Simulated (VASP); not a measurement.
# Al (P-1) in VASP: notebook

Runs on Al. Level: PBE. Tasks: single point.

Everything below comes from runs of VASP 6.6.1. Logs are shortened: lines on timing, memory, paths and dates and some standing lists are left out, and cuts for length are marked.

### Step 1. The cell of the first run

The typed cell holds 4 atoms: a = 2.802 Å, b = 2.802 Å, c = 9.218 Å, α = 83.02°, β = 92.32°, γ = 109.47°.

### Step 2. Single point, PBE (the part above a cut slid along it)

Contents of INCAR:

```
ALGO = Fast
EDIFF = 1E-6
ENCUT = 520
GGA = PE
ISIF = 2
ISMEAR = 0
LASPH = T
LCHARG = F
LREAL = F
LWAVE = F
NBANDS = 14
NELM = 80
PREC = Accurate
SIGMA = 0.15
```

Contents of KPOINTS:

```
k-points
0
Gamma
  16 16 5
```

Contents of POSCAR:

```
Al
1.0
   -1.6174623135      1.6174623135     -1.6174623135
   -1.6174623135     -1.6174623135      1.6174623135
   -0.6469849254      5.8228643288      7.1168341796
Al
4
Direct
    0.0000000000     -0.3500000000      0.8750000000
    0.5000000000      0.4500000000      0.1250000000
    0.0000000000     -0.1500000000      0.3750000000
    0.5000000000      0.2500000000      0.6250000000
```

Potentials or basis: VASP PAW PBE potentials, release 64 (Al).

Launch:

```bash
cat potpaw_PBE.64/Al/POTCAR > POTCAR
mpirun -np 1 vasp_std > vasp.out
```

OUTCAR:

```text
EDIFF = 1E-6
   ENCUT = 520
   GGA = PE
   ISIF = 2
   ISMEAR = 0
   LASPH = T
   LREAL = F
   NELM = 80
   PREC = Accurate

 ion  position               nearest neighbor table
   1  0.000  0.650  0.875-   2 2.65   2 2.74   4 2.80   4 2.80   4 3.23   4 3.23   2 3.35
   2  0.500  0.450  0.125-   1 2.65   1 2.74   3 2.80   3 2.80   3 3.23   3 3.23   1 3.35
   3  0.000  0.850  0.375-   4 2.80   2 2.80   2 2.80   4 2.80   4 3.23   2 3.23   2 3.23   4 3.23

   4  0.500  0.250  0.625-   1 2.80   3 2.80   3 2.80   1 2.80   3 3.23   1 3.23   3 3.23   1 3.23

  LATTYP: Found a triclinic cell.
 ALAT       =     4.5748742808
 B/A-ratio  =     0.6123724357
 C/A-ratio  =     2.0149441680
 COS(alpha) =     0.0405220449
 COS(beta)  =     0.0992583334
 COS(gamma) =     0.8164965809

  Lattice vectors:

 A1 = (   0.0000000000,  -3.2349246270,   3.2349246270)
 A2 = (   1.6174623135,  -1.6174623135,   1.6174623135)
 A3 = (  -0.6469849254,   5.8228643288,   7.1168341796)

Analysis of symmetry for initial positions (statically):
=====================================================================
 Subroutine PRICEL returns:
 Original cell was already a primitive cell.

 Routine SETGRP: Setting up the symmetry group for a
 triclinic supercell.

 Subroutine GETGRP returns: Found  2 space group operations
 (whereof  1 operations were pure point group operations)
 out of a pool of  2 trial point group operations.

The static configuration has the point symmetry C_1 .
 The point group associated with its full space group is S_2 .

Analysis of symmetry for dynamics (positions and initial velocities):
=====================================================================
 Subroutine PRICEL returns:
 Original cell was already a primitive cell.

 Routine SETGRP: Setting up the symmetry group for a
 triclinic supercell.

 Subroutine GETGRP returns: Found  2 space group operations
 (whereof  1 operations were pure point group operations)
 out of a pool of  2 trial point group operations.

The dynamic configuration has the point symmetry C_1 .
 The point group associated with its full space group is S_2 .

 Subroutine INISYM returns: Found  2 space group operations
 (whereof  1 operations are pure point group operations),
 and found     1 'primitive' translations

----------------------------------------------------------------------------------------

                                     Primitive cell

  volume of cell :      67.7053

  direct lattice vectors                    reciprocal lattice vectors
    -1.617462313  1.617462313 -1.617462313    -0.309126213  0.154563107 -0.154563107
    -1.617462313 -1.617462313  1.617462313    -0.309126213 -0.185475728  0.123650485
    -0.646984925  5.822864329  7.116834180     0.000000000  0.077281553  0.077281553

  length of vectors
     2.801526906  2.801526906  9.218116251     0.378600744  0.381116391  0.109292621

  position of ions in fractional coordinates (direct lattice)
     1.000000000  0.650000000  0.875000000
     0.500000000  0.450000000  0.125000000
     1.000000000  0.850000000  0.375000000
     0.500000000  0.250000000  0.625000000

  ion indices of the primitive-cell ions
   primitive index   ion index
                 1           1
                 2           2
                 3           3
                 4           4

----------------------------------------------------------------------------------------

 KPOINTS: k-points

Automatic generation of k-mesh.
 Grid dimensions read from file:
 generate k-points for:   16   16    5

 Generating k-lattice:

  Cartesian coordinates                     Fractional coordinates (reciprocal lattice)
    -0.019320388  0.009660194 -0.009660194     0.062500000 -0.000000000 -0.000000000
    -0.019320388 -0.011592233  0.007728155    -0.000000000  0.062500000  0.000000000
     0.000000000  0.015456311  0.015456311     0.000000000  0.000000000  0.200000000

  Length of vectors
     0.023662547  0.023819774  0.021858524

  Shift w.r.t. Gamma in fractional coordinates (k-lattice)
     0.000000000  0.000000000  0.000000000

 Subroutine IBZKPT returns following result:
 ===========================================

 Found    642 irreducible k-points:

 Following reciprocal coordinates:
            Coordinates               Weight
  0.000000  0.000000  0.000000      1.000000
  0.062500  0.000000  0.000000      2.000000
  0.125000  0.000000  0.000000      2.000000
  0.187500  0.000000  0.000000      2.000000
  0.250000  0.000000  0.000000      2.000000
  0.312500  0.000000  0.000000      2.000000
[... 16 lines left out ...]
 -0.187500  0.062500  0.000000      2.000000
 -0.125000  0.062500 -0.000000      2.000000
 [... further k-points ...]
   k-points           NKPTS =    642   k-points in BZ     NKDIM =    642   number of bands    NBANDS=     14
   number of dos      NEDOS =    301   number of ions     NIONS =      4
   total plane-waves  NPLWV =  40320
   dimension x,y,z NGX =    24 NGY =   24 NGZ =   70
   dimension x,y,z NGXF=    48 NGYF=   48 NGZF=  140
   ions per type =               4
   NGX,Y,Z   is equivalent  to a cutoff of  14.24, 14.24, 12.62 a.u.
   NGXF,Y,Z  is equivalent  to a cutoff of  28.48, 28.48, 25.25 a.u.
 SYSTEM =  unknown system
   PREC   = accura    normal or accurate (medium, high low for compatibility)
   ISTART =      0    job   : 0-new  1-cont  2-samecut
   ICHARG =      2    charge: 1-file 2-atom 10-const
   ISPIN  =      1    spin polarized calculation?
   LNONCOLLINEAR =      F non collinear calculations
   LSORBIT =      F    spin-orbit coupling
   LASPH  =      T    aspherical Exc in radial PAW
   ENCUT  =  520.0 eV  38.22 Ry    6.18 a.u.   5.21  5.21 17.14*2*pi/ulx,y,z
   NELM   =     80;   NELMIN=  2; NELMDL= -5     # of ELM steps
   EDIFF  = 0.1E-05   stopping-criterion for ELM
   LREAL  =      F    real-space projection
   EDIFFG = 0.1E-04   stopping-criterion for IOM
   NSW    =      0    number of steps for IOM
   IBRION =     -1    ionic relax: 0-MD 1-quasi-New 2-CG
   NFREE  =      0    steps in history (QN), initial steepest desc. (CG)
   ISIF   =      2    stress and relaxation
   ISYM   =      2    0-nonsym 1-usesym 2-fastsym
   POTIM  = 0.5000    time-step for ionic-motion
   TEBEG  =    0.0;   TEEND  =   0.0 temperature during run
   PSTRESS=    0.0 pullay stress
   NELECT =      12.0000    total number of electrons
   NUPDOWN=      -1.0000    fix difference up-down
   EMIN   =  10.00;   EMAX   =-10.00  energy-range for DOS
   EFERMI =   0.00;   METHOD = LEGACY
   ISMEAR =     0;   SIGMA  =   0.15  broadening in eV -4-tet -1-fermi 0-gaus
   EFERMI_NEDOS =   21; number of points for ismear=-14 and -15
   IALGO  =     68    algorithm
   IMIX   =      4    mixing-type and parameters
     AMIX     =   0.40;   BMIX     =  1.00
     AMIX_MAG =   1.60;   BMIX_MAG =  1.00
  volume/ion in A,a.u.               =      16.93       114.22
  Fermi-wavevector in a.u.,A,eV,Ry     =   0.919590  1.737774 11.505718  0.845646
  Thomas-Fermi vector in A             =   2.044801
   LORBIT       =      0    0 simple, 1 ext, 2 COOP (PROOUT), +10 PAW based schemes
   GGA     = PE    functional components
   LHFCALC =     F    Hartree Fock is set to
   AEXX    =    0.0000 exact exchange contribution
   IVDW    =     0    specifies the selected vdW correction
   LEPSILON=     F    determine dielectric tensor
   LRPA    =     F    only Hartree local field effects (RPA)
 non-spin polarized calculation
 RMM-DIIS sequential band-by-band and
 Gauss-broadening in eV      SIGMA  =   0.15
  energy-cutoff  :      520.00
  volume of cell :       67.71
 maximum number of plane-waves:      1843
 NGX is ok and might be reduce to    24

 number of electron      12.0000000 magnetization

 Free energy of the ion-electron system (eV)
  ---------------------------------------------------
  ext. energy  EPLUGINS =         0.00000000
  ---------------------------------------------------
  free energy    TOTEN  =       -14.58927471 eV

  energy without entropy =      -14.57011384  energy(sigma->0) =      -14.57969427

 E-fermi :   7.6956     XC(G=0): -10.1021

 val. band max:        7.6902818243   @ k =  -0.1875   0.3750   0.2000
 cond. band min:       7.7034604004   @ k =  -0.2500  -0.4375   0.2000
 fundamental gap:      0.0131785762
 Fermi energy:         7.6955590381

 k-point     1 :       0.0000    0.0000    0.0000
  band No.  band energies     occupation
      1      -3.2276      2.00000
      2      -1.4713      2.00000
      3      -1.4673      2.00000
      4       3.4826      2.00000
      5       3.9031      2.00000
      6      11.8659      0.00000
      7      11.9655      0.00000
      8      15.8878      0.00000
      9      16.0970      0.00000
     10      16.6608      0.00000
     11      16.8483      0.00000
     12      17.2597      0.00000
     13      17.8492      0.00000
     14      18.0777      0.00000

 k-point     2 :       0.0625    0.0000    0.0000
  band No.  band energies     occupation
      1      -3.1447      2.00000
      2      -1.3894      2.00000
      3      -1.3854      2.00000
      4       3.5594      2.00000
      5       3.9843      2.00000
      6      11.9360      0.00000
      7      12.0352      0.00000
      8      14.2963      0.00000
      9      15.7051      0.00000
     10      15.8280      0.00000
     11      16.1375      0.00000
     12      16.4622      0.00000
     13      18.3697      0.00000
     14      18.4948      0.00000
[... 343 lines left out ...]
      1      -2.5645      2.00000
      2      -0.9015      2.00000
      3      -0.7271      2.00000
      4       4.0421      2.00000
      5       4.6049      2.00000
      6      10.9438      0.00000
      7      12.0849      0.00000
      8      12.4533      0.00000
      9      12.5826      0.00000
     10      12.8670      0.00000
     11      16.8068      0.00000
     12      17.0378      0.00000
     13      17.4396      0.00000
     14      17.5506      0.00000

 k-point    24 :      -0.1250    0.0625   -0.0000
  band No.  band energies     occupation
      1      -2.9227      2.00000
      2      -1.2555      2.00000
      3      -1.0808      2.00000
      4       3.7073      2.00000
      5       4.2588      2.00000
      6      11.9155      0.00000
      7      12.4068      0.00000
      8      12.9170      0.00000
      9      14.3499      0.00000
     10      14.5095      0.00000
     11      16.9453      0.00000
     12      17.2721      0.00000
     13      17.9673      0.00000
     14      18.1572      0.00000

 [... further k-points ...]

------------------------ aborting loop because EDIFF is reached ----------------------------------------

  FORCE on cell =-STRESS in cart. coord.  units (eV):
  Direction    XX          YY          ZZ          XY          YZ          ZX
  --------------------------------------------------------------------------------------
  -------------------------------------------------------------------------------------
  Total       -0.3197033      0.5469829      0.7476449      0.1323987      0.0702537      0.3687579
  in kB       -7.5654573     12.9438022     17.6922665      3.1330814      1.6624841      8.7262848
  external PRESSURE =       7.6902038 kB  Pullay stress =       0.0000000 kB

 VOLUME and BASIS-vectors are now :
 -----------------------------------------------------------------------------
  energy-cutoff  :      520.00
  volume of cell :       67.71
      direct lattice vectors                 reciprocal lattice vectors
    -1.617462313  1.617462313 -1.617462313    -0.309126213  0.154563107 -0.154563107
    -1.617462313 -1.617462313  1.617462313    -0.309126213 -0.185475728  0.123650485
    -0.646984925  5.822864329  7.116834180     0.000000000  0.077281553  0.077281553

 POSITION                                       TOTAL-FORCE (eV/Angst)
 -----------------------------------------------------------------------------------
     -1.61746      4.04366      7.27858        -0.147753     -0.198841     -0.308381
     -1.61746      0.80873      0.80873         0.147753      0.198841      0.308381
     -1.61746      0.80873      4.04366        -0.006654     -0.029803     -0.014105
     -1.61746      4.04366      4.04366         0.006654      0.029803      0.014105
 -----------------------------------------------------------------------------------
    total drift:                                0.000000      0.000001     -0.000000

  FREE ENERGIE OF THE ION-ELECTRON SYSTEM (eV)
  ---------------------------------------------------
  free  energy   TOTEN  =       -14.5892747052 eV

  energy  without entropy=      -14.5701138402  energy(sigma->0) =      -14.57969427
```

It took 12 min on 1 thread of Intel Xeon 8259CL, shared host; peak memory 0.54 GiB.

What came out:

```yaml
Free_energy: -14.5893 eV
Pressure: 0.8 GPa
Largest_force: 0.396 eV/Å
Band_gap_on_the_k_mesh: zero (bands 6 and 7 overlap by 6.65 eV)
```

Forces in eV/Å, atoms in the order of the input:
```
Al  -0.148 -0.199 -0.308
Al   0.148  0.199  0.308
Al  -0.007 -0.030 -0.014
Al   0.007  0.030  0.014
```

Caveat: the cell differs from its parent crystal (the part above a cut slid along it).

(Part 1 of 2 ends here.)
